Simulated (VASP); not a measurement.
Wanted: the native input for a VASP 6.6.1 run.

* Task: single point
* Functional: PBEsol
* Potentials or basis: VASP PAW PBE potentials, release 64 (Ca_sv, S)
* Cutoff: 500 eV
* k mesh: 8 × 8 × 8
* Occupations: fermi-dirac, width 0.05 eV
* Spin: no spin polarisation
* Dipole correction: no
* Further INCAR settings: ALGO = Normal; EDIFF = 1e-06; NBANDS = 15

The structure of CaS (Oldhamite) lies in POSCAR:

```
CaS
1.0
    0.0000000000      2.8618283633      2.8618283633
    2.8618283633      0.0000000000      2.8618283633
    2.8618283633      2.8618283633      0.0000000000
Ca S
1 1
Direct
    0.0000000000      0.0000000000      0.0000000000
    0.5000000000      0.5000000000      0.5000000000
```

This cell differs from its parent crystal: volume scaled by 1.02.

The input as run:

INCAR

```
ALGO = Normal
EDIFF = 1E-6
ENCUT = 500
GGA = PS
GGA_COMPAT = F
ISIF = 2
ISMEAR = -1
LASPH = T
LCHARG = T
LELF = T
LREAL = F
LVHAR = T
LWAVE = F
NBANDS = 15
NELM = 120
PREC = Accurate
SIGMA = 0.05
```

KPOINTS

```
k-points
0
Gamma
  8 8 8
```

Potentials or basis: VASP PAW PBE potentials, release 64 (Ca_sv, S).

Command:

```bash
$ cat potpaw_PBE.64/Ca_sv/POTCAR potpaw_PBE.64/S/POTCAR > POTCAR
$ mpirun -np 1 vasp_std > vasp.out
```

It gave:

The pressure is -2.5 GPa. The band gap on the k mesh is 2.27 eV, indirect (least direct gap 3.08 eV).

Caveat: the PAW data sets were made with another functional, which shifts forces and pressure a little.

Run time: 23 s on 1 thread of Intel(R) Xeon(R) Platinum 8375C CPU @ 2.90GHz (Ice Lake), on a shared host, peak memory 0.17 GiB.
